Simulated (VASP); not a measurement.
# CdI2 (P-3m1) in VASP: single point with r2SCAN+rVV10

Aim: the single point of CdI2 with r2SCAN+rVV10.

Everything below comes from runs of VASP 6.6.1. Logs are shortened: lines on timing, memory, paths and dates and some standing lists are left out, and cuts for length are marked.

## 1. The cell of the first run

It takes space group P-3m1 (No. 164, trigonal). The conventional cell has a = 4.249 Å, b = 4.249 Å, c = 27.542 Å, α = 90.00°, β = 90.00°, γ = 120.00°. Within 3.9 Å of Cd (site symmetry -3m) lie 6 I at 3.00 Å. Within 3.9 Å of Cd (site symmetry 3m) lie 6 I at 2.99 to 3.00 Å. Within 3.9 Å of Cd (site symmetry -3m) lie 6 I at 2.99 Å. I (site symmetry 3m) has 3 Cd at 2.99 Å within 3.9 Å. I (site symmetry 3m) has 3 Cd at 2.99 Å within 3.9 Å. Within 3.9 Å of I (site symmetry 3m) lie 3 Cd at 3.00 Å. I (site symmetry 3m) has 3 Cd at 3.00 Å within 3.9 Å.

## 2. Single point, r2SCAN+rVV10

The input, POSCAR:

```
CdI2
1.0
    4.2487756728      0.0000000000      0.0000000000
   -2.1243878364      3.6795476676      0.0000000000
    0.0000000000      0.0000000000     27.5417983332
Cd I
4 8
Direct
    0.0000000000      0.0000000000      0.0000000000
    0.6666666667      0.3333333333      0.7499739579
    0.3333333333      0.6666666667      0.2500260421
    0.0000000000      0.0000000000      0.5000000000
    0.0000000000      0.0000000000      0.3124075791
    0.6666666667      0.3333333333      0.4376159296
    0.0000000000      0.0000000000      0.6875924209
    0.3333333333      0.6666666667      0.5623840704
    0.3333333333      0.6666666667      0.8123694162
    0.6666666667      0.3333333333      0.9376074305
    0.6666666667      0.3333333333      0.1876305838
    0.3333333333      0.6666666667      0.0623925695
```

The input, INCAR.step1:

```
SYSTEM = CdI2
ALGO = Normal
EDIFF = 1E-5
ENCUT = 550
GGA = PE
GGA_COMPAT = .FALSE.
ISMEAR = -1
LASPH = .TRUE.
LCHARG = .FALSE.
LREAL = .FALSE.
LWAVE = .TRUE.
NBANDS = 64
NELM = 120
PREC = Accurate
SIGMA = 0.02
```

The input, INCAR.step2:

```
SYSTEM = CdI2
ALGO = Normal
BPARAM = 11.95
CPARAM = 0.0093
EDIFF = 1E-6
ENCUT = 550
GGA_COMPAT = .FALSE.
ISIF = 2
ISMEAR = -1
ISTART = 1
IVDW_NL = 2
LASPH = .TRUE.
LCHARG = .FALSE.
LMIXTAU = .TRUE.
LREAL = .FALSE.
LUSE_VDW = .TRUE.
LWAVE = .FALSE.
METAGGA = R2SCAN
NBANDS = 64
NELM = 120
PREC = Accurate
SIGMA = 0.02
```

The input, KPOINTS:

```
k-points
0
G
  6 6 2
  0 0 0
```

Potentials or basis: VASP PAW PBE potentials, release 64 (Cd, I).

On the command line:

```bash
$ cat potpaw_PBE.64/Cd/POTCAR potpaw_PBE.64/I/POTCAR > POTCAR
$ cp INCAR.step1 INCAR
$ mpirun -np 1 vasp_std > vasp.out
$ cp INCAR.step2 INCAR
$ mpirun -np 1 vasp_std > vasp.out
```

OUTCAR:

```text
SYSTEM = CdI2
   BPARAM = 11.95
   EDIFF = 1E-6
   ENCUT = 550
   ISIF = 2
   ISMEAR = -1
   ISTART = 1
   IVDW_NL = 2
   LASPH = .TRUE.
   LREAL = .FALSE.
   METAGGA = R2SCAN
   NELM = 120
   PREC = Accurate

 ion  position               nearest neighbor table
   1  0.000  0.000  0.000-  10 3.00  12 3.00  12 3.00  10 3.00  10 3.00  12 3.00
   2  0.667  0.333  0.750-   7 2.99   7 2.99   7 2.99   9 3.00   9 3.00   9 3.00
   3  0.333  0.667  0.250-   5 2.99   5 2.99   5 2.99  11 3.00  11 3.00  11 3.00
   4  0.000  0.000  0.500-   6 2.99   8 2.99   8 2.99   6 2.99   6 2.99   8 2.99
   5  0.000  0.000  0.312-   3 2.99   3 2.99   3 2.99
   6  0.667  0.333  0.438-   4 2.99   4 2.99   4 2.99
   7  0.000  0.000  0.688-   2 2.99   2 2.99   2 2.99
   8  0.333  0.667  0.562-   4 2.99   4 2.99   4 2.99
   9  0.333  0.667  0.812-   2 3.00   2 3.00   2 3.00
  10  0.667  0.333  0.938-   1 3.00   1 3.00   1 3.00
  11  0.667  0.333  0.188-   3 3.00   3 3.00   3 3.00
  12  0.333  0.667  0.062-   1 3.00   1 3.00   1 3.00

  LATTYP: Found a hexagonal cell.
 ALAT       =     4.2487756728
 C/A-ratio  =     6.4822905360

  Lattice vectors:

 A1 = (   4.2487756728,   0.0000000000,   0.0000000000)
 A2 = (  -2.1243878364,   3.6795476676,   0.0000000000)
 A3 = (   0.0000000000,   0.0000000000,  27.5417983332)

Analysis of symmetry for initial positions (statically):
=====================================================================
 Subroutine PRICEL returns:
 Original cell was already a primitive cell.

 Routine SETGRP: Setting up the symmetry group for a
 hexagonal supercell.

 Subroutine GETGRP returns: Found 12 space group operations
 (whereof 12 operations were pure point group operations)
 out of a pool of 24 trial point group operations.

The static configuration has the point symmetry D_3d.

Analysis of symmetry for dynamics (positions and initial velocities):
=====================================================================
 Subroutine PRICEL returns:
 Original cell was already a primitive cell.

 Routine SETGRP: Setting up the symmetry group for a
 hexagonal supercell.

 Subroutine GETGRP returns: Found 12 space group operations
 (whereof 12 operations were pure point group operations)
 out of a pool of 24 trial point group operations.

The dynamic configuration has the point symmetry D_3d.

 Subroutine INISYM returns: Found 12 space group operations
 (whereof 12 operations are pure point group operations),
 and found     1 'primitive' translations

----------------------------------------------------------------------------------------

                                     Primitive cell

  volume of cell :     430.5767

  direct lattice vectors                    reciprocal lattice vectors
     4.248775673  0.000000000  0.000000000     0.235361920  0.135886268  0.000000000
    -2.124387836  3.679547668  0.000000000     0.000000000  0.271772536  0.000000000
     0.000000000  0.000000000 27.541798333     0.000000000  0.000000000  0.036308450

  length of vectors
     4.248775673  4.248775673 27.541798333     0.271772536  0.271772536  0.036308450

  position of ions in fractional coordinates (direct lattice)
     0.000000000  0.000000000  0.000000000
     0.666666667  0.333333333  0.749973958
     0.333333333  0.666666667  0.250026042
     0.000000000  0.000000000  0.500000000
     0.000000000  0.000000000  0.312407579
     0.666666667  0.333333333  0.437615930
     0.000000000  0.000000000  0.687592421
     0.333333333  0.666666667  0.562384070
     0.333333333  0.666666667  0.812369416
     0.666666667  0.333333333  0.937607431
     0.666666667  0.333333333  0.187630584
     0.333333333  0.666666667  0.062392569

  ion indices of the primitive-cell ions
   primitive index   ion index
                 1           1
                 2           2
                 3           3
                 4           4
                 5           5
                 6           6
                 7           7
                 8           8
                 9           9
                10          10
                11          11
                12          12

----------------------------------------------------------------------------------------

 KPOINTS: k-points

Automatic generation of k-mesh.
 Grid dimensions read from file:
 generate k-points for:    6    6    2

 Generating k-lattice:

  Cartesian coordinates                     Fractional coordinates (reciprocal lattice)
     0.039226987  0.022647711  0.000000000     0.166666667  0.000000000  0.000000000
     0.000000000  0.045295423  0.000000000     0.000000000  0.166666667  0.000000000
     0.000000000  0.000000000  0.018154225     0.000000000  0.000000000  0.500000000

  Length of vectors
     0.045295423  0.045295423  0.018154225

  Shift w.r.t. Gamma in fractional coordinates (k-lattice)
     0.000000000  0.000000000  0.000000000

 Subroutine IBZKPT returns following result:
 ===========================================

 Found     14 irreducible k-points:

 Following reciprocal coordinates:
            Coordinates               Weight
  0.000000  0.000000  0.000000      1.000000
  0.166667  0.000000  0.000000      6.000000
  0.333333  0.000000  0.000000      6.000000
  0.500000 -0.000000  0.000000      3.000000
  0.166667  0.166667  0.000000      6.000000
  0.333333  0.166667  0.000000     12.000000
  0.333333  0.333333  0.000000      2.000000
  0.000000  0.000000  0.500000      1.000000
  0.166667  0.000000  0.500000      6.000000
  0.333333  0.000000  0.500000      6.000000
  0.500000 -0.000000  0.500000      3.000000
  0.166667  0.166667  0.500000      6.000000
  0.333333  0.166667  0.500000     12.000000
  0.333333  0.333333  0.500000      2.000000
   k-points           NKPTS =     14   k-points in BZ     NKDIM =     14   number of bands    NBANDS=     64
   number of dos      NEDOS =    301   number of ions     NIONS =     12
   total plane-waves  NPLWV = 221184
   dimension x,y,z NGX =    32 NGY =   32 NGZ =  216
   dimension x,y,z NGXF=    64 NGYF=   64 NGZF=  432
   ions per type =               4   8
   NGX,Y,Z   is equivalent  to a cutoff of  12.52, 12.52, 13.04 a.u.
   NGXF,Y,Z  is equivalent  to a cutoff of  25.04, 25.04, 26.08 a.u.
 SYSTEM =  CdI2
   PREC   = accura    normal or accurate (medium, high low for compatibility)
   ISTART =      1    job   : 0-new  1-cont  2-samecut
   ICHARG =      0    charge: 1-file 2-atom 10-const
   ISPIN  =      1    spin polarized calculation?
   LNONCOLLINEAR =      F non collinear calculations
   LSORBIT =      F    spin-orbit coupling
   LASPH  =      T    aspherical Exc in radial PAW
   ENCUT  =  550.0 eV  40.42 Ry    6.36 a.u.   8.12  8.12 52.67*2*pi/ulx,y,z
   NELM   =    120;   NELMIN=  2; NELMDL=  0     # of ELM steps
   EDIFF  = 0.1E-05   stopping-criterion for ELM
   LREAL  =      F    real-space projection
   EDIFFG = 0.1E-04   stopping-criterion for IOM
   NSW    =      0    number of steps for IOM
   IBRION =     -1    ionic relax: 0-MD 1-quasi-New 2-CG
   NFREE  =      0    steps in history (QN), initial steepest desc. (CG)
   ISIF   =      2    stress and relaxation
   ISYM   =      2    0-nonsym 1-usesym 2-fastsym
   POTIM  = 0.5000    time-step for ionic-motion
   TEBEG  =    0.0;   TEEND  =   0.0 temperature during run
   PSTRESS=    0.0 pullay stress
   NELECT =     104.0000    total number of electrons
   NUPDOWN=      -1.0000    fix difference up-down
   EMIN   =  10.00;   EMAX   =-10.00  energy-range for DOS
   EFERMI =   0.00;   METHOD = LEGACY
   ISMEAR =    -1;   SIGMA  =   0.02  broadening in eV -4-tet -1-fermi 0-gaus
   EFERMI_NEDOS =   21; number of points for ismear=-14 and -15
   IALGO  =     38    algorithm
   IMIX   =      4    mixing-type and parameters
     AMIX     =   0.40;   BMIX     =  1.00
     AMIX_MAG =   1.60;   BMIX_MAG =  1.00
  volume/ion in A,a.u.               =      35.88       242.14
  Fermi-wavevector in a.u.,A,eV,Ry     =   1.019536  1.926643 14.142617  1.039453
  Thomas-Fermi vector in A             =   2.153055
   LORBIT       =      0    0 simple, 1 ext, 2 COOP (PROOUT), +10 PAW based schemes
   METAGGA = R2SCAN    functional components
   LHFCALC =     F    Hartree Fock is set to
   AEXX    =    0.0000 exact exchange contribution
   IVDW_NL    =     2    kernel type
   BPARAM     =11.9500
   IVDW    =     0    specifies the selected vdW correction
   LEPSILON=     F    determine dielectric tensor
   LRPA    =     F    only Hartree local field effects (RPA)
 non-spin polarized calculation
  energy-cutoff  :      550.00
  volume of cell :      430.58
 maximum number of plane-waves:     12660
   NGX = 17   NGY = 17   NGZ =105

 number of electron     103.9999989 magnetization

 Free energy of the ion-electron system (eV)
  ---------------------------------------------------
  ext. energy  EPLUGINS =         0.00000000
  ---------------------------------------------------
  free energy    TOTEN  =      -282.07544468 eV

  energy without entropy =     -282.07544468  energy(sigma->0) =     -282.07544468

 E-fermi :   2.1125     XC(G=0):  -9.0436

 val. band max:        1.6598622298   @ k =   0.1667   0.0000   0.0000
 cond. band min:       4.3026938429   @ k =   0.5000  -0.0000   0.0000
 fundamental gap:      2.6428316131
 Fermi energy:         2.1125343726

 k-point     1 :       0.0000    0.0000    0.0000
  band No.  band energies     occupation
      1     -10.8103      2.00000
      2     -10.7379      2.00000
      3     -10.7379      2.00000
      4     -10.6279      2.00000
      5     -10.3062      2.00000
      6     -10.1704      2.00000
[... 56 lines left out ...]
     63       8.4110      0.00000
     64       8.4120      0.00000

 k-point     2 :       0.1667    0.0000    0.0000
  band No.  band energies     occupation
      1     -10.6708      2.00000
      2     -10.6051      2.00000
      3     -10.6050      2.00000
      4     -10.5017      2.00000
      5     -10.2573      2.00000
      6     -10.1366      2.00000
[... 860 lines left out ...]
     63       8.8383      0.00000
     64       8.8383      0.00000

------------------------ aborting loop because EDIFF is reached ----------------------------------------

  FORCE on cell =-STRESS in cart. coord.  units (eV):
  Direction    XX          YY          ZZ          XY          YZ          ZX
  --------------------------------------------------------------------------------------
  -------------------------------------------------------------------------------------
  Total        0.6505794      0.6505794      0.6966551      0.0000000      0.0000000      0.0000000
  in kB        2.4208082      2.4208082      2.5922560      0.0000000      0.0000000      0.0000000
  external PRESSURE =       2.4779574 kB  Pullay stress =       0.0000000 kB

 VOLUME and BASIS-vectors are now :
 -----------------------------------------------------------------------------
  energy-cutoff  :      550.00
  volume of cell :      430.58
      direct lattice vectors                 reciprocal lattice vectors
     4.248775673  0.000000000  0.000000000     0.235361920  0.135886268  0.000000000
    -2.124387836  3.679547668  0.000000000     0.000000000  0.271772536  0.000000000
     0.000000000  0.000000000 27.541798333     0.000000000  0.000000000  0.036308450

 POSITION                                       TOTAL-FORCE (eV/Angst)
 -----------------------------------------------------------------------------------
      0.00000      0.00000      0.00000        -0.000000      0.000000     -0.000000
      2.12439      1.22652     20.65563        -0.000000     -0.000000      0.000395
     -0.00000      2.45303      6.88617         0.000000      0.000000     -0.000395
      0.00000      0.00000     13.77090        -0.000000      0.000000     -0.000000
      0.00000      0.00000      8.60427        -0.000000     -0.000000      0.039490
      2.12439      1.22652     12.05273        -0.000000      0.000000     -0.038600
      0.00000      0.00000     18.93753        -0.000000      0.000000     -0.039490
     -0.00000      2.45303     15.48907        -0.000000     -0.000000      0.038600
     -0.00000      2.45303     22.37411         0.000000      0.000000      0.037901
      2.12439      1.22652     25.82339         0.000000      0.000000     -0.038933
      2.12439      1.22652      5.16768        -0.000000      0.000000     -0.037901
     -0.00000      2.45303      1.71840         0.000000      0.000000      0.038933
 -----------------------------------------------------------------------------------
    total drift:                               -0.000000      0.000000      0.000000

  FREE ENERGIE OF THE ION-ELECTRON SYSTEM (eV)
  ---------------------------------------------------
  free  energy   TOTEN  =      -282.0754446781 eV

  energy  without entropy=     -282.0754446781  energy(sigma->0) =     -282.07544468
```

It took 74 min on 1 thread of Oxide Virtual Turin-like, shared host; peak memory 1.5 GiB.

Results:

* Free energy: -282.0754 eV
* Pressure: 0.2 GPa
* Largest force: 0.039 eV/Å
* Band gap on the k mesh: 2.64 eV (least direct gap 2.79 eV)

Forces on the atoms (eV/Å):
```
Cd   0.000  0.000  0.000
Cd   0.000  0.000  0.000
Cd   0.000  0.000  0.000
Cd   0.000  0.000  0.000
I    0.000  0.000  0.039
I    0.000  0.000 -0.039
I    0.000  0.000 -0.039
I    0.000  0.000  0.039
I    0.000  0.000  0.038
I    0.000  0.000 -0.039
I    0.000  0.000 -0.038
I    0.000  0.000  0.039
```

Caveat: the PAW data sets were made with another functional, which shifts forces and pressure a little; spin-orbit coupling is left out, which moves the levels of the heavy elements. A k mesh can miss the band edges.
